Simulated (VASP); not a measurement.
Write the native input for VASP 6.6.1 that does the following.

```
Task                   : single point
Functional             : PBEsol
Potentials or basis    : VASP PAW PBE potentials, release 64 (O, Ge_d, Sr_sv, Hf_pv)
Cutoff                 : 520 eV
k mesh                 : 8 × 8 × 2
Occupations            : gaussian, width 0.05 eV
Spin                   : no spin polarisation
Dipole correction      : no
Further INCAR settings : ALGO = Normal; EDIFF = 1e-06; NBANDS = 81
```

The structure of Sr2HfGe5O6 (an interface model) lies in POSCAR:

```
Sr2HfGe5O6
1.0
    4.0133718488      0.0000000000      0.0000000000
    0.0000000000      4.0133718488      0.0000000000
    0.0000000000      0.0000000000     13.3474896629
O Ge Sr Hf
6 5 2 1
Direct
    0.5000000000      0.0000000000      0.0144028668
    0.0000000000      0.5000000000      0.4696757140
    0.0000000000      0.0000000000      0.5864721343
    0.5000000000      0.0000000000      0.7275456012
    0.0000000000      0.5000000000      0.7565329796
    0.0000000000      0.0000000000      0.8976064465
    0.0000000000      0.0000000000      0.0371155816
    0.0000000000      0.5000000000      0.1390699058
    0.5000000000      0.5000000000      0.2420392904
    0.5000000000      1.0000000000      0.3450086750
    0.0000000000      0.0000000000      0.4469629992
    0.5000000000      0.5000000000      0.5877599318
    0.5000000000      0.5000000000      0.8963186490
    0.0000000000      0.0000000000      0.7420392904
```

One way to write it, as run:

INCAR

```
SYSTEM = Sr2HfGe5O6
PREC = Accurate
ENCUT = 520
EDIFF = 1E-6
ISMEAR = 0
SIGMA = 0.05
LREAL = .False.
LASPH = .True.
NELM = 120
ALGO = Normal
ISIF = 2
LWAVE = .False.
LCHARG = .False.
GGA = PS
NBANDS = 81
GGA_COMPAT = .False.
```

KPOINTS

```
Automatic mesh
0
Gamma
  8 8 2
  0 0 0
```

Potentials or basis: VASP PAW PBE potentials, release 64 (O, Ge_d, Sr_sv, Hf_pv).

Run with:

```sh
$ cat potpaw_PBE.64/O/POTCAR potpaw_PBE.64/Ge_d/POTCAR potpaw_PBE.64/Sr_sv/POTCAR potpaw_PBE.64/Hf_pv/POTCAR > POTCAR
$ mpirun -np 1 vasp_std > vasp.out
```

Results of the run:

```
Pressure               : 1.3 GPa
Largest force          : 0.141 eV/Å
Band gap on the k mesh : 0.27 eV
```

Caveat: the PAW data sets were made with another functional, which shifts forces and pressure a little; spin-orbit coupling is left out, which moves the levels of the heavy elements.

It took 12 min on 1 thread of Intel Xeon 8259CL, on a shared host, peak memory 0.57 GiB.
